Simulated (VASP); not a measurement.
Pd4Pt:

```
Pd Pt
1.0
    -3.01713    3.01713    2.42454
     3.01713   -3.01713    2.42454
     3.01713    3.01713   -2.42454
Pd Pt
4 1
Direct
  0.00000 0.23761 0.23761
  0.00000 0.76239 0.76239
  0.23761 0.00000 0.23761
  0.76239 0.00000 0.76239
  0.50000 0.50000 0.00000
```

The cell was generated, and may not be a known phase.

- Program: VASP 6.6.1
- Task: relaxation of cell and atoms
- Functional: PBE
- Potentials or basis: VASP PAW PBE potentials, release 64 (Pd, Pt)
- Cutoff: 600 eV
- k mesh: 4 × 4 × 4
- Occupations: gaussian, width 0.2 eV
- Spin: no spin polarisation

At the start: pressure 45.2 GPa; volume 17.66 Å³/atom.

Task: Where does the relaxation end?

Result: Over 18 steps the energy falls by 1980.1 meV/atom and the volume is 16.39 Å³/atom (-7.2 %); space group I4/mmm (No. 139, to 0.1 Å) before and after.

Step by step:
```tsv
step	energy change (eV)	largest force (eV/Å)	pressure (GPa)	volume (Å³)
1	0.0000	16.7435	45.16	88.28
2	0.3816	7.0347	1.72	161.87
3	-2.0052	3.2785	-6.46	148.07
4	-3.1239	2.0174	-10.62	139.74
5	-6.7108	0.6756	-19.79	112.70
6	-8.1856	0.5606	-16.81	100.16
7	-8.1072	2.5369	-8.44	94.14
8	-8.2759	1.0985	-14.58	97.89
9	-8.2788	1.3060	-13.71	97.20
10	-9.6618	0.5218	2.74	80.51
11	-9.6642	0.4565	3.86	79.96
12	-9.7931	0.6050	0.83	81.21
13	-9.7936	0.6700	0.66	81.29
14	-9.8642	0.2417	-1.24	82.33
15	-9.8819	0.0985	-2.51	83.31
16	-9.8855	0.2720	2.68	80.87
17	-9.8967	0.1877	0.15	81.99
18	-9.9005	0.0027	0.18	81.96
```

Final structure:
```cif
data_structure
_symmetry_space_group_name_H-M 'P 1'
_symmetry_Int_Tables_number 1
_cell_length_a 4.9658
_cell_length_b 4.9658
_cell_length_c 4.9658
_cell_angle_alpha 99.088
_cell_angle_beta 99.088
_cell_angle_gamma 133.166
_cell_volume 81.96
loop_
_atom_site_label
_atom_site_type_symbol
_atom_site_fract_x
_atom_site_fract_y
_atom_site_fract_z
_atom_site_occupancy
Pd1 Pd 0.00000 0.29141 0.29141 1
Pd2 Pd 0.00000 0.70859 0.70859 1
Pd3 Pd 0.29141 0.00000 0.29141 1
Pd4 Pd 0.70859 0.00000 0.70859 1
Pt1 Pt 0.50000 0.50000 0.00000 1
```

Caveat: the k points lie up to 0.47 Å⁻¹ apart in the final cell.

Cost: the PBE cell relaxation behind this (5 atoms in its input) took 12 min of wall time on one MPI rank of AMD EPYC 7R43 (Zen 3). Command: `mpirun -np 1 vasp_std > vasp.out`. The host was shared with other jobs.
